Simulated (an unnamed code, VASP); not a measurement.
# Two plane-wave programs on NaSnBr3

```xyz
5
Lattice="5.6798 0.0000 0.0000 0.0000 5.6798 0.0000 0.0000 0.0000 5.6798" Properties=species:S:1:pos:R:3 pbc="T T T"
Na    0.0000    0.0000    0.0000
Sn    2.8399    2.8399    2.8399
Br    2.8399    2.8399    0.0000
Br    2.8399    0.0000    2.8399
Br    0.0000    2.8399    2.8399
```

Alike in both runs: task single point; functional r2SCAN; k mesh 4 × 4 × 4; no spin polarisation.

|  | VASP | unnamed code |
| --- | --- | --- |
| version | VASP 6.6.1 | unnamed code |
| potentials or method | VASP PAW PBE potentials, release 64 (Na_pv, Sn_d, Br) | plane waves, PAW |
| plane-wave cutoff (eV) | 520 | 500 |
| occupations | gaussian, width 0.01 eV | fixed |
| valence electrons in the cell | 42 | 44 |

|  | VASP | unnamed code | unnamed code less VASP |
| --- | --- | --- | --- |
| gap on the k mesh at the Fermi level (eV) | 0.23 | 0.22 | -0.009 |
| pressure (GPa) | 1.5 | 1.5 | 0.00 |

VASP's potentials were made for PBE, not for r2SCAN. VASP's potentials hold 42 valence electrons a cell and the unnamed code's 44, so a difference there can come from the potentials and not from the codes.

Cost of the runs:

|  | VASP | unnamed code |
| --- | --- | --- |
| wall time | not given | 7.9 s |
| run on | 1 core | 2 threads |
| processor | Intel Xeon 8481C | Arm Neoverse V1 |
| launch command | `mpirun -np 1 vasp_std > vasp.out` | `dft run input.yaml --threads 2 --pin off --max-ram 3686MiB --backend cpu --events-out ev --progress --plain --runs-dir out` |

Each time is that of a single run on a host shared with other jobs, which can slow it. A run may also have computed things that aren't shown. The unnamed code was a development build. These times show the scale of the cost.
